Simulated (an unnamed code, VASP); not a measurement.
**Tc in VASP and in the unnamed code**

```xyz
2
Lattice="2.7400 0.0000 0.0000 -1.3700 2.3729 0.0000 0.0000 0.0000 4.3980" Properties=species:S:1:pos:R:3 pbc="T T T"
Tc    0.0000    1.5819    1.0995
Tc    1.3700    0.7910    3.2985
```

Alike in both runs: task electric field gradients; functional PBE; k mesh 17 × 17 × 9; occupations fermi-dirac, width 0.08 eV; no spin polarisation.

|  | VASP | unnamed code |
| --- | --- | --- |
| version | VASP 6.6.1 | unnamed code |
| potentials or method | VASP PAW PBE potentials, release 64 (Tc_pv), cutoff 520 eV | all-electron PAW with datasets made for the crystal, scalar-relativistic |

The unnamed code gave:

| Item | Value |
| --- | --- |
| pressure (GPa) | 3.1 |
| traceless stress, the component that is largest in VASP (GPa) | -0.79 |
| size of Vzz on the site where it differs most (V/Å²) | 16.1 |

Question: Which values does VASP return?

Answer: Pressure (GPa): 2.5; traceless stress, the component that is largest in VASP (GPa): -0.80; size of Vzz on the site where it differs most (V/Å²): 16.1.

The unnamed code ran all-electron here, and VASP with PAW potentials.

How long it took:

- unnamed code: 17 s of wall time on 1 thread of an Arm Neoverse V2, started by `dft run input.yaml --threads 1 --pin off --max-ram 2048MiB --backend cpu --events-out ev --progress --plain --runs-dir out`.

Each run was timed once on a host shared with other jobs, which can slow it. A time includes anything else that the run computed. The unnamed code was a development build. These times show the scale of the cost.
